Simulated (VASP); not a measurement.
**SiGe2N4: single point with PBE**

Crystal: SiGe2N4.

```xyz
14
Lattice="7.9320 0.0000 0.0140 0.0000 3.0185 0.0000 -3.9538 0.0000 6.8081" Properties=species:S:1:pos:R:3 pbc="T T T"
Si    2.5531    0.7546    1.1948
Si    1.4251    2.2639    5.6274
Ge   -1.6458    2.2639    5.2591
Ge    0.2816    2.2639    2.7584
Ge    3.6966    0.7546    4.0638
Ge    5.6240    0.7546    1.5630
N     3.9216    0.7546    2.2462
N     0.0566    2.2639    4.5760
N     1.1467    0.7546    2.2043
N     2.5326    2.2639    0.2883
N     6.5191    2.2639    2.0570
N    -2.5410    0.7546    4.7652
N     2.8315    2.2639    4.6179
N     1.4455    0.7546    6.5339
```

```
Program                : VASP 6.6.1
Task                   : single point
Functional             : PBE
Potentials or basis    : VASP PAW PBE potentials, release 64 (Si, Ge_d, N)
Cutoff                 : 520 eV
k mesh                 : 4 × 8 × 4
Occupations            : fermi-dirac, width 0.02 eV
Spin                   : no spin polarisation
Dipole correction      : no
Further INCAR settings : ALGO = Normal; EDIFF = 1e-06; NBANDS = 65
```

```
Pressure               : 5.6 GPa
Largest force          : 0.117 eV/Å
Band gap on the k mesh : 2.98 eV (least direct gap 3.03 eV)
```

Forces on the atoms (eV/Å):
```
Si   0.014  0.000 -0.062
Si  -0.014  0.000  0.062
Ge  -0.033  0.000 -0.023
Ge   0.038  0.000 -0.012
Ge  -0.038  0.000  0.012
Ge   0.033  0.000  0.023
N   -0.044  0.000 -0.042
N    0.044  0.000  0.042
N    0.089  0.000 -0.076
N    0.015  0.000  0.059
N    0.041  0.000  0.037
N   -0.041  0.000 -0.037
N   -0.089  0.000  0.076
N   -0.015  0.000 -0.059
```

Stress tensor (GPa, compression positive):
```
5.57 0.00 0.05
0.00 5.87 0.00
0.05 0.00 5.47
```

Levels at points of the mesh, in eV from the valence-band top:
| k point | band 48 | band 49 | band 50 | band 51 | band 52 | band 53 | band 54 | band 55 | band 56 | band 57 |
| --- | --- | --- | --- | --- | --- | --- | --- | --- | --- | --- |
| (0.00, 0.00, 0.00) | -1.02 | -0.87 | -0.41 | -0.29 | -0.04 | 2.98 | 3.80 | 3.96 | 4.26 | 4.51 |
| (0.50, 0.00, 0.00) | -1.29 | -1.10 | -0.65 | -0.17 | -0.09 | 3.73 | 4.14 | 4.24 | 4.30 | 4.72 |
| (0.00, 0.50, 0.00) | -1.40 | -1.30 | -1.30 | -1.14 | -1.14 | 4.29 | 4.29 | 4.67 | 4.67 | 6.50 |
| (0.50, 0.50, 0.00) | -1.51 | -1.22 | -1.22 | -0.98 | -0.98 | 4.52 | 4.52 | 5.08 | 5.08 | 6.20 |
| (0.00, 0.00, 0.50) | -1.30 | -1.05 | -0.58 | -0.20 | -0.08 | 3.41 | 4.01 | 4.38 | 4.52 | 4.87 |
| (0.50, 0.00, 0.50) | -1.40 | -1.28 | -0.52 | -0.13 | -0.13 | 4.04 | 4.09 | 4.27 | 4.36 | 4.60 |
| (0.00, 0.50, 0.50) | -1.68 | -1.26 | -1.26 | -0.83 | -0.83 | 3.97 | 3.97 | 5.45 | 5.45 | 6.23 |
| (0.50, 0.50, 0.50) | -1.58 | -1.21 | -1.21 | -0.89 | -0.89 | 4.12 | 4.12 | 5.12 | 5.12 | 6.08 |

Run time: 9.4 min on 1 thread of Intel(R) Xeon(R) Processor (Emerald Rapids), with other jobs on the host, peak memory 0.53 GiB.

Caveat: the cell stands under pressure. A k mesh can miss the band edges.
